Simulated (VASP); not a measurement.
# HfSi (Pm-3m) in VASP: settings compared

Aim: see how the results for HfSi move with the level of theory and the settings. Levels: PBE, r2SCAN. Tasks: single point.

Program: VASP 6.6.1. These are calculated values, not measurements. Logs are shortened: lines on timing, memory, paths and dates and some standing lists are left out, and cuts for length are marked.

## (1) The cell of the first run

The structure is cubic, space group Pm-3m (No. 221). Conventional cell: a = 3.285 Å, b = 3.285 Å, c = 3.285 Å, α = 90.00°, β = 90.00°, γ = 90.00°. Within 3.7 Å of Hf (site symmetry m-3m) lie 8 Si at 2.84 Å and 6 Hf at 3.28 Å. Si (site symmetry m-3m) has 8 Hf at 2.84 Å and 6 Si at 3.28 Å within 3.7 Å.

## (2) Single point, PBE (17.72 Å³/atom)

Contents of INCAR:

```
SYSTEM = HfSi
PREC = Accurate ; ENCUT = 500
EDIFF = 1E-6 ; ISMEAR = 0
SIGMA = 0.05 ; LREAL = .False.
LASPH = .True. ; NELM = 120
ALGO = Normal ; ISIF = 2
LWAVE = .False. ; LCHARG = .False.
GGA = PE ; NBANDS = 14
GGA_COMPAT = .False.
```

Contents of KPOINTS:

```
Automatic mesh
0
Gamma
  6 6 6
  0 0 0
```

Contents of POSCAR:

```
HfSi
1.0
    3.2847276007      0.0000000000      0.0000000000
    0.0000000000      3.2847276007      0.0000000000
    0.0000000000      0.0000000000      3.2847276007
Hf Si
1 1
Direct
    0.0000000000      0.0000000000      0.0000000000
    0.5000000000      0.5000000000      0.5000000000
```

Potentials or basis: VASP PAW PBE potentials, release 64 (Hf_pv, Si).

Started as:

```
$ cat potpaw_PBE.64/Hf_pv/POTCAR potpaw_PBE.64/Si/POTCAR > POTCAR
$ mpirun -np 1 vasp_std > vasp.out
```

OUTCAR:

```text
SYSTEM = HfSi
   PREC = Accurate
   ENCUT = 500
   EDIFF = 1E-6
   ISMEAR = 0
   LREAL = .False.
   LASPH = .True.
   NELM = 120
   ISIF = 2
   GGA = PE

 ion  position               nearest neighbor table
   1  0.000  0.000  0.000-   2 2.84   2 2.84   2 2.84   2 2.84   2 2.84   2 2.84   2 2.84   2 2.84

   2  0.500  0.500  0.500-   1 2.84   1 2.84   1 2.84   1 2.84   1 2.84   1 2.84   1 2.84   1 2.84

  LATTYP: Found a simple cubic cell.
 ALAT       =     3.2847276007

  Lattice vectors:

 A1 = (   3.2847276007,   0.0000000000,   0.0000000000)
 A2 = (   0.0000000000,   3.2847276007,   0.0000000000)
 A3 = (   0.0000000000,   0.0000000000,   3.2847276007)

Analysis of symmetry for initial positions (statically):
=====================================================================
 Subroutine PRICEL returns:
 Original cell was already a primitive cell.

 Routine SETGRP: Setting up the symmetry group for a
 simple cubic supercell.

 Subroutine GETGRP returns: Found 48 space group operations
 (whereof 48 operations were pure point group operations)
 out of a pool of 48 trial point group operations.

The static configuration has the point symmetry O_h .

Analysis of symmetry for dynamics (positions and initial velocities):
=====================================================================
 Subroutine PRICEL returns:
 Original cell was already a primitive cell.

 Routine SETGRP: Setting up the symmetry group for a
 simple cubic supercell.

 Subroutine GETGRP returns: Found 48 space group operations
 (whereof 48 operations were pure point group operations)
 out of a pool of 48 trial point group operations.

The dynamic configuration has the point symmetry O_h .

 Subroutine INISYM returns: Found 48 space group operations
 (whereof 48 operations are pure point group operations),
 and found     1 'primitive' translations

----------------------------------------------------------------------------------------

                                     Primitive cell

  volume of cell :      35.4404

  direct lattice vectors                    reciprocal lattice vectors
     3.284727601  0.000000000  0.000000000     0.304439248  0.000000000  0.000000000
     0.000000000  3.284727601  0.000000000     0.000000000  0.304439248  0.000000000
     0.000000000  0.000000000  3.284727601     0.000000000  0.000000000  0.304439248

  length of vectors
     3.284727601  3.284727601  3.284727601     0.304439248  0.304439248  0.304439248

  position of ions in fractional coordinates (direct lattice)
     0.000000000  0.000000000  0.000000000
     0.500000000  0.500000000  0.500000000

  ion indices of the primitive-cell ions
   primitive index   ion index
                 1           1
                 2           2

----------------------------------------------------------------------------------------

 KPOINTS: Automatic mesh

Automatic generation of k-mesh.
 Grid dimensions read from file:
 generate k-points for:    6    6    6

 Generating k-lattice:

  Cartesian coordinates                     Fractional coordinates (reciprocal lattice)
     0.050739875  0.000000000  0.000000000     0.166666667  0.000000000  0.000000000
     0.000000000  0.050739875  0.000000000     0.000000000  0.166666667  0.000000000
     0.000000000  0.000000000  0.050739875     0.000000000  0.000000000  0.166666667

  Length of vectors
     0.050739875  0.050739875  0.050739875

  Shift w.r.t. Gamma in fractional coordinates (k-lattice)
     0.000000000  0.000000000  0.000000000

 Subroutine IBZKPT returns following result:
 ===========================================

 Found     20 irreducible k-points:

 Following reciprocal coordinates:
            Coordinates               Weight
  0.000000  0.000000  0.000000      1.000000
  0.166667  0.000000  0.000000      6.000000
  0.333333  0.000000  0.000000      6.000000
  0.500000  0.000000  0.000000      3.000000
  0.166667  0.166667  0.000000     12.000000
  0.333333  0.166667  0.000000     24.000000
[... 12 lines left out ...]
  0.500000  0.500000  0.333333      6.000000
  0.500000  0.500000  0.500000      1.000000
   k-points           NKPTS =     20   k-points in BZ     NKDIM =     20   number of bands    NBANDS=     14
   number of dos      NEDOS =    301   number of ions     NIONS =      2
   total plane-waves  NPLWV =  13824
   dimension x,y,z NGX =    24 NGY =   24 NGZ =   24
   dimension x,y,z NGXF=    48 NGYF=   48 NGZF=   48
   ions per type =               1   1
   NGX,Y,Z   is equivalent  to a cutoff of  12.15, 12.15, 12.15 a.u.
   NGXF,Y,Z  is equivalent  to a cutoff of  24.29, 24.29, 24.29 a.u.
 SYSTEM =  HfSi
   PREC   = accura    normal or accurate (medium, high low for compatibility)
   ISTART =      0    job   : 0-new  1-cont  2-samecut
   ICHARG =      2    charge: 1-file 2-atom 10-const
   ISPIN  =      1    spin polarized calculation?
   LNONCOLLINEAR =      F non collinear calculations
   LSORBIT =      F    spin-orbit coupling
   LASPH  =      T    aspherical Exc in radial PAW
   ENCUT  =  500.0 eV  36.75 Ry    6.06 a.u.   5.99  5.99  5.99*2*pi/ulx,y,z
   NELM   =    120;   NELMIN=  2; NELMDL= -5     # of ELM steps
   EDIFF  = 0.1E-05   stopping-criterion for ELM
   LREAL  =      F    real-space projection
   EDIFFG = 0.1E-04   stopping-criterion for IOM
   NSW    =      0    number of steps for IOM
   IBRION =     -1    ionic relax: 0-MD 1-quasi-New 2-CG
   NFREE  =      0    steps in history (QN), initial steepest desc. (CG)
   ISIF   =      2    stress and relaxation
   ISYM   =      2    0-nonsym 1-usesym 2-fastsym
   POTIM  = 0.5000    time-step for ionic-motion
   TEBEG  =    0.0;   TEEND  =   0.0 temperature during run
   PSTRESS=    0.0 pullay stress
   NELECT =      14.0000    total number of electrons
   NUPDOWN=      -1.0000    fix difference up-down
   EMIN   =  10.00;   EMAX   =-10.00  energy-range for DOS
   EFERMI =   0.00;   METHOD = LEGACY
   ISMEAR =     0;   SIGMA  =   0.05  broadening in eV -4-tet -1-fermi 0-gaus
   EFERMI_NEDOS =   21; number of points for ismear=-14 and -15
   IALGO  =     38    algorithm
   IMIX   =      4    mixing-type and parameters
     AMIX     =   0.40;   BMIX     =  1.00
     AMIX_MAG =   1.60;   BMIX_MAG =  1.00
  volume/ion in A,a.u.               =      17.72       119.58
  Fermi-wavevector in a.u.,A,eV,Ry     =   1.201208  2.269954 19.631849  1.442900
  Thomas-Fermi vector in A             =   2.337023
   LORBIT       =      0    0 simple, 1 ext, 2 COOP (PROOUT), +10 PAW based schemes
   GGA     = PE    functional components
   LHFCALC =     F    Hartree Fock is set to
   AEXX    =    0.0000 exact exchange contribution
   IVDW    =     0    specifies the selected vdW correction
   LEPSILON=     F    determine dielectric tensor
   LRPA    =     F    only Hartree local field effects (RPA)
 non-spin polarized calculation
 Gauss-broadening in eV      SIGMA  =   0.05
  energy-cutoff  :      500.00
  volume of cell :       35.44
 maximum number of plane-waves:       922
 NGX is ok and might be reduce to    24
   NGX = 11   NGY = 11   NGZ = 11

 number of electron      14.0000004 magnetization

 Free energy of the ion-electron system (eV)
  ---------------------------------------------------
  ext. energy  EPLUGINS =         0.00000000
  ---------------------------------------------------
  free energy    TOTEN  =       -15.89046188 eV

  energy without entropy =      -15.88713642  energy(sigma->0) =      -15.88879915

 E-fermi :   7.1637     XC(G=0): -11.4206

 val. band max:        7.0771391343   @ k =   0.3333   0.1667   0.0000
 cond. band min:       7.1676304974   @ k =   0.1667   0.1667   0.0000
 fundamental gap:      0.0904913631
 Fermi energy:         7.1637370819

 k-point     1 :       0.0000    0.0000    0.0000
  band No.  band energies     occupation
      1     -23.2439      2.00000
      2     -23.2439      2.00000
      3     -23.2439      2.00000
      4      -3.9936      2.00000
      5       5.3239      2.00000
      6       5.3239      2.00000
      7       9.0220      0.00000
      8       9.0220      0.00000
      9       9.0220      0.00000
     10      10.8335      0.00000
     11      10.8335      0.00000
     12      10.8335      0.00000
     13      13.8129      0.00000
     14      17.3830      0.00000

 k-point     2 :       0.1667    0.0000    0.0000
  band No.  band energies     occupation
      1     -23.3302      2.00000
      2     -23.2361      2.00000
      3     -23.2361      2.00000
      4      -3.5353      2.00000
      5       4.6161      2.00000
      6       5.5770      2.00000
      7       8.0960      0.00000
      8       8.0960      0.00000
      9       8.8049      0.00000
     10      10.9741      0.00000
     11      11.9291      0.00000
     12      11.9291      0.00000
     13      15.0612      0.00000
     14      15.6985      0.00000

 k-point     3 :       0.3333    0.0000    0.0000
  band No.  band energies     occupation
      1     -23.4987      2.00000
      2     -23.2205      2.00000
      3     -23.2205      2.00000
      4      -2.2734      2.00000
      5       2.4019      2.00000
      6       6.2011      2.00000
      7       7.0556      1.99778
      8       7.0556      1.99778
      9      10.4947      0.00000
     10      11.2832      0.00000
     11      13.3766      0.00000
     12      13.7012      0.00000
     13      13.7012      0.00000
     14      15.8654      0.00000
[... 256 lines left out ...]
 k-point    19 :       0.5000    0.5000    0.3333
  band No.  band energies     occupation
      1     -23.4970      2.00000
      2     -23.4970      2.00000
      3     -23.4118      2.00000
      4       0.8118      2.00000
      5       2.8966      2.00000
      6       2.8966      2.00000
      7       5.0692      2.00000
      8       8.1951      0.00000
      9       9.9895      0.00000
     10       9.9895      0.00000
     11      13.2371      0.00000
     12      13.8369      0.00000
     13      16.0494      0.00000
     14      16.9618      0.00000

 k-point    20 :       0.5000    0.5000    0.5000
  band No.  band energies     occupation
      1     -23.4860      2.00000
      2     -23.4860      2.00000
      3     -23.4860      2.00000
      4       2.5812      2.00000
      5       2.5812      2.00000
      6       2.5812      2.00000
      7       2.6383      2.00000
      8      10.4577      0.00000
      9      10.4577      0.00000
     10      10.4577      0.00000
     11      13.2847      0.00000
     12      13.2847      0.00000
     13      15.9407      0.00000
     14      16.3867      0.00000

------------------------ aborting loop because EDIFF is reached ----------------------------------------

  FORCE on cell =-STRESS in cart. coord.  units (eV):
  Direction    XX          YY          ZZ          XY          YZ          ZX
  --------------------------------------------------------------------------------------
  -------------------------------------------------------------------------------------
  Total       -0.1061169     -0.1061169     -0.1061169      0.0000000      0.0000000     -0.0000000
  in kB       -4.7973035     -4.7973035     -4.7973035      0.0000000      0.0000000     -0.0000000
  external PRESSURE =      -4.7973035 kB  Pullay stress =       0.0000000 kB

 VOLUME and BASIS-vectors are now :
 -----------------------------------------------------------------------------
  energy-cutoff  :      500.00
  volume of cell :       35.44
      direct lattice vectors                 reciprocal lattice vectors
     3.284727601  0.000000000  0.000000000     0.304439248  0.000000000  0.000000000
     0.000000000  3.284727601  0.000000000     0.000000000  0.304439248  0.000000000
     0.000000000  0.000000000  3.284727601     0.000000000  0.000000000  0.304439248

 POSITION                                       TOTAL-FORCE (eV/Angst)
 -----------------------------------------------------------------------------------
      0.00000      0.00000      0.00000         0.000000      0.000000      0.000000
      1.64236      1.64236      1.64236         0.000000      0.000000      0.000000
 -----------------------------------------------------------------------------------
    total drift:                                0.000000      0.000000      0.000000

  FREE ENERGIE OF THE ION-ELECTRON SYSTEM (eV)
  ---------------------------------------------------
  free  energy   TOTEN  =       -15.8904618752 eV

  energy  without entropy=      -15.8871364216  energy(sigma->0) =      -15.88879915
```

Run time: 7.3 s. Hardware: 1 thread of Intel Xeon 8481C, shared host; peak memory 0.14 GiB.

What came out:

- Free energy: -15.8905 eV
- Pressure: -0.5 GPa
- Band gap on the k mesh: zero (bands 7 and 8 overlap by 2.36 eV)

Levels at points of the mesh, in eV from the Fermi level:
| k point | band 3 | band 4 | band 5 | band 6 | band 7 | band 8 | band 9 | band 10 | band 11 | band 12 |
| --- | --- | --- | --- | --- | --- | --- | --- | --- | --- | --- |
| (0.00, 0.00, 0.00) | -30.41 | -11.16 | -1.84 | -1.84 | 1.86 | 1.86 | 1.86 | 3.67 | 3.67 | 3.67 |
| (0.50, 0.00, 0.00) | -30.38 | -8.09 | -6.56 | -0.55 | -0.50 | -0.50 | 4.29 | 5.18 | 5.51 | 8.03 |
| (0.50, 0.50, 0.00) | -30.35 | -7.81 | -3.05 | -3.05 | -2.18 | 1.38 | 1.38 | 3.89 | 4.87 | 5.93 |
| (0.50, 0.50, 0.50) | -30.65 | -4.58 | -4.58 | -4.58 | -4.53 | 3.29 | 3.29 | 3.29 | 6.12 | 6.12 |

Caveat: spin-orbit coupling is left out, which moves the levels of the heavy elements.

## (3) Single point, r2SCAN (17.54 Å³/atom)

This run uses another cell than the first one, of 17.54 Å³/atom.

Contents of POSCAR:

```
HfSi
1.0
    3.2733499874      0.0000000000      0.0000000000
    0.0000000000      3.2733499874      0.0000000000
    0.0000000000      0.0000000000      3.2733499874
Hf Si
1 1
Direct
    0.0000000000      0.0000000000      0.0000000000
    0.5000000000      0.5000000000      0.5000000000
```

Contents of INCAR.step1:

```
PREC = Accurate
ENCUT = 550
ISMEAR = 0
SIGMA = 0.05
LREAL = False
LASPH = True
NELM = 120
NBANDS = 14
GGA = PE
ALGO = Normal
EDIFF = 1E-5
LWAVE = True
LCHARG = False
GGA_COMPAT = False
```

Contents of INCAR.step2:

```
PREC = Accurate
ENCUT = 550
EDIFF = 1E-6
ISMEAR = 0
SIGMA = 0.05
LREAL = False
LASPH = True
NELM = 120
ALGO = Normal
ISIF = 2
LWAVE = False
LCHARG = True
METAGGA = R2SCAN
LMIXTAU = True
LELF = True
LVHAR = True
NBANDS = 14
ISTART = 1
GGA_COMPAT = False
```

Contents of KPOINTS:

```
regular mesh
0
Gamma
  10 10 10
```

Potentials or basis: VASP PAW PBE potentials, release 64 (Hf_pv, Si).

Started as:

```
$ cat potpaw_PBE.64/Hf_pv/POTCAR potpaw_PBE.64/Si/POTCAR > POTCAR
$ cp INCAR.step1 INCAR
$ mpirun -np 1 vasp_std > vasp.out
$ cp INCAR.step2 INCAR
$ mpirun -np 1 vasp_std > vasp.out
```

OUTCAR:

```text
PREC = Accurate
   ENCUT = 550
   EDIFF = 1E-6
   ISMEAR = 0
   LREAL = False
   LASPH = True
   NELM = 120
   ISIF = 2
   METAGGA = R2SCAN
   ISTART = 1

 ion  position               nearest neighbor table
   1  0.000  0.000  0.000-   2 2.83   2 2.83   2 2.83   2 2.83   2 2.83   2 2.83   2 2.83   2 2.83

   2  0.500  0.500  0.500-   1 2.83   1 2.83   1 2.83   1 2.83   1 2.83   1 2.83   1 2.83   1 2.83

  LATTYP: Found a simple cubic cell.
 ALAT       =     3.2733499874

  Lattice vectors:

[... 596 lines left out ...]
------------------------ aborting loop because EDIFF is reached ----------------------------------------

  FORCE on cell =-STRESS in cart. coord.  units (eV):
  Direction    XX          YY          ZZ          XY          YZ          ZX
  --------------------------------------------------------------------------------------
  -------------------------------------------------------------------------------------
  Total       -0.1205153     -0.1205153     -0.1205153     -0.0000000     -0.0000000      0.0000000
  in kB       -5.5052289     -5.5052289     -5.5052289     -0.0000000     -0.0000000      0.0000000
  external PRESSURE =      -5.5052289 kB  Pullay stress =       0.0000000 kB

 VOLUME and BASIS-vectors are now :
 -----------------------------------------------------------------------------
  energy-cutoff  :      550.00
  volume of cell :       35.07
      direct lattice vectors                 reciprocal lattice vectors
     3.273349987  0.000000000  0.000000000     0.305497427  0.000000000  0.000000000
     0.000000000  3.273349987  0.000000000     0.000000000  0.305497427  0.000000000
     0.000000000  0.000000000  3.273349987     0.000000000  0.000000000  0.305497427

 POSITION                                       TOTAL-FORCE (eV/Angst)
 -----------------------------------------------------------------------------------
      0.00000      0.00000      0.00000         0.000000      0.000000      0.000000
      1.63667      1.63667      1.63667         0.000000      0.000000      0.000000
 -----------------------------------------------------------------------------------
    total drift:                               -0.000000      0.000000     -0.000000

  FREE ENERGIE OF THE ION-ELECTRON SYSTEM (eV)
  ---------------------------------------------------
  free  energy   TOTEN  =       -54.3216664683 eV

  energy  without entropy=      -54.3174288845  energy(sigma->0) =      -54.31954768
```

Wall time 2.7 min (1 thread of Intel Xeon (Emerald Rapids), shared host); peak memory 0.18 GiB.

What came out:

* Free energy: -54.3217 eV
* Pressure: -0.6 GPa
* Band gap on the k mesh: zero (bands 7 and 8 overlap by 2.42 eV)

Caveat: the PAW data sets were made with another functional, which shifts forces and pressure a little; spin-orbit coupling is left out, which moves the levels of the heavy elements.

## (4) Single point, r2SCAN (17.16 Å³/atom)

This run uses another cell than the first one, of 17.16 Å³/atom.

Contents of POSCAR:

```
HfSi
1.0
    3.2494829536      0.0000000000      0.0000000000
    0.0000000000      3.2494829536      0.0000000000
    0.0000000000      0.0000000000      3.2494829536
Hf Si
1 1
Direct
    0.0000000000      0.0000000000      0.0000000000
    0.5000000000      0.5000000000      0.5000000000
```

Contents of INCAR.step1:

```
PREC = Accurate ; ENCUT = 550
ISMEAR = 0 ; SIGMA = 0.05
LREAL = False ; LASPH = True
NELM = 120 ; NBANDS = 14
GGA = PE ; ALGO = Normal
EDIFF = 1E-5 ; LWAVE = True
LCHARG = False ; GGA_COMPAT = False
```

Contents of INCAR.step2:

```
PREC = Accurate ; ENCUT = 550
EDIFF = 1E-6 ; ISMEAR = 0
SIGMA = 0.05 ; LREAL = False
LASPH = True ; NELM = 120
ALGO = Normal ; ISIF = 2
LWAVE = False ; LCHARG = False
METAGGA = R2SCAN ; LMIXTAU = True
NBANDS = 14 ; ISTART = 1
GGA_COMPAT = False
```

KPOINTS is that of step 3.

Started as:

```
$ cat potpaw_PBE.64/Hf_pv/POTCAR potpaw_PBE.64/Si/POTCAR > POTCAR
$ cp INCAR.step1 INCAR
$ mpirun -np 1 vasp_std > vasp.out
$ cp INCAR.step2 INCAR
$ mpirun -np 1 vasp_std > vasp.out
```

It took 58 s on 1 thread of Intel Xeon 8481C, shared host; peak memory 0.18 GiB.

It converged, with:

```
Free energy            : -54.3172 eV
Pressure               : 2.5 GPa
Band gap on the k mesh : zero (bands 7 and 8 overlap by 2.50 eV)
```

Levels at points of the mesh, in eV from the Fermi level:
| k point | band 4 | band 5 | band 6 | band 7 | band 8 | band 9 | band 10 | band 11 |
| --- | --- | --- | --- | --- | --- | --- | --- | --- |
| (0.00, 0.00, 0.00) | -12.02 | -2.08 | -2.08 | 2.02 | 2.02 | 2.02 | 4.06 | 4.06 |
| (0.50, 0.00, 0.00) | -8.66 | -7.11 | -0.63 | -0.49 | -0.49 | 4.74 | 5.31 | 6.00 |
| (0.50, 0.50, 0.00) | -8.33 | -3.44 | -3.44 | -2.30 | 1.55 | 1.55 | 4.29 | 5.56 |
| (0.50, 0.50, 0.50) | -5.04 | -5.04 | -5.04 | -4.54 | 3.41 | 3.41 | 3.41 | 6.62 |

Caveat: the PAW data sets were made with another functional, which shifts forces and pressure a little; spin-orbit coupling is left out, which moves the levels of the heavy elements.

(Part 1 of 2 ends here.)

The gap in the log of VASP goes by the Fermi energy; the results here count the filled bands.